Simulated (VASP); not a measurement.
A run of VASP 6.6.1 is set up as follows.

The input INCAR:

```
SYSTEM = SrBrCl
  PREC = Accurate
  ENCUT = 400
  EDIFF = 1E-6
  ISMEAR = 0
  SIGMA = 0.05
  LREAL = .False.
  LASPH = .True.
  NELM = 120
  ALGO = Normal
  ISIF = 2
  LWAVE = .False.
  LCHARG = .False.
  LDIPOL = .True.
  IDIPOL = 3
  DIPOL = 0.5 0.5 0.396
  GGA = PE
  IVDW = 12
  NBANDS = 33
  GGA_COMPAT = .False.
  NELMDL = -8
```

File KPOINTS:

```
Automatic mesh
0
Gamma
  9 9 1
  0 0 0
```

POSCAR

```
SrBrCl
1.0
    4.2396163994      0.0000000000      0.0000000000
   -2.1198081997      3.6716155041      0.0000000000
    0.0000000000      0.0000000000     24.4307857588
Sr Cl Br
2 2 2
Direct
    0.0000000000      0.0000000000      0.2599750270
    0.4444444444      0.8888888889      0.5316812852
    0.3333333333      0.6666666667      0.3260391605
    0.7777777778      1.5555555556      0.4656171517
    0.3333333333      0.6666666667      0.1841938300
    0.7777777778      1.5555555556      0.6074624822
```

Potentials or basis: VASP PAW PBE potentials, release 64 (Sr_sv, Cl, Br).

Launch:

```bash
$ cat potpaw_PBE.64/Sr_sv/POTCAR potpaw_PBE.64/Cl/POTCAR potpaw_PBE.64/Br/POTCAR > POTCAR
$ mpirun -np 1 vasp_std > vasp.out
```

(1) Predict the dispersion energy per atom.

(2) Estimate the largest force.

Results:

(1) -0.169 eV.

(2) 0.048 eV/Å.

Caveat: the cell differs from its parent crystal (layers slid over each other).

The PBE+D3(BJ) single point behind this (6 atoms in its input) took 12 min on one MPI rank of Intel Xeon 8259CL. The host was shared, so the time is rough.
